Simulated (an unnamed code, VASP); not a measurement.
# Hg in VASP and in the unnamed code

The input INCAR:

```
SYSTEM = Hg
ALGO = Fast ; EDIFF = 1E-6
ENCUT = 520 ; GGA = PE
ISIF = 2 ; ISMEAR = 0
IVDW = 12 ; LASPH = .TRUE.
LCHARG = .TRUE. ; LELF = .TRUE.
LREAL = .FALSE. ; LVHAR = .TRUE.
LWAVE = .FALSE. ; NBANDS = 12
NELM = 80 ; PREC = Accurate
SIGMA = 0.15
```

Contents of KPOINTS:

```
k-points
0
G
  20 20 20
  0 0 0
```

POSCAR

```
Hg
1.0
    0.0000000000      2.5250623701      2.1463030146
    2.5250623701      0.0000000000      2.1463030146
    2.5250623701      2.5250623701      0.0000000000
Hg
1
Direct
    0.0000000000      0.0000000000      0.0000000000
```

Input for the unnamed code:

```yaml
crystal:
  lattice:
    - [0.0, 2.5250623701, 2.1463030146]
    - [2.5250623701, 0.0, 2.1463030146]
    - [2.5250623701, 2.5250623701, 0.0]
  atoms:
    - { symbol: Hg, position: [0.0, 0.0, 0.0] }
basis:
  ecutwfc: 420
kpoints:
  mp_grid: { grid: [20, 20, 20] }
hamiltonian:
  xc: pbe
  dispersion: d3bj
scf:
  occupations: { method: gaussian, width: 0.15 }
output:
  forces: true
  stress: true
  eigenvalues: true
```

Alike in both runs: task single point; functional PBE; dispersion D3(BJ); k mesh 20 × 20 × 20; occupations gaussian, width 0.15 eV; no spin polarisation.

|  | VASP | unnamed code |
| --- | --- | --- |
| version | VASP 6.6.1 | unnamed code |
| potentials or method | VASP PAW PBE potentials, release 64 (Hg) | scalar-relativistic, plane waves, PAW |
| plane-wave cutoff (eV) | 520 | 420 |
| valence electrons in the cell | 12 | 20 |

```tsv
	VASP	unnamed code	unnamed code less VASP
gap on the k mesh at the Fermi level (eV)	none	none	-
pressure (GPa)	-1.2	-1.3	-0.17
traceless stress, the component that is largest in VASP (GPa)	-0.45	-0.46	-0.015
```

A gap of «none» marks a metal or a gap that the smearing closes. VASP's potentials hold 12 valence electrons a cell and the unnamed code's 20, so a difference there can come from the potentials and not from the codes.

Spin-orbit coupling is off throughout.

How long it took:

- unnamed code: 5.3 s of wall time on 1 thread (processor not recorded), started by `dft run input.yaml --threads 1 --pin off --max-ram 1228MiB --backend cpu --events-out ev --progress --plain --runs-dir out`.

Each time is that of a single run on a shared host, so it is rough. A run may also have computed things that aren't shown. The unnamed code was a development build.
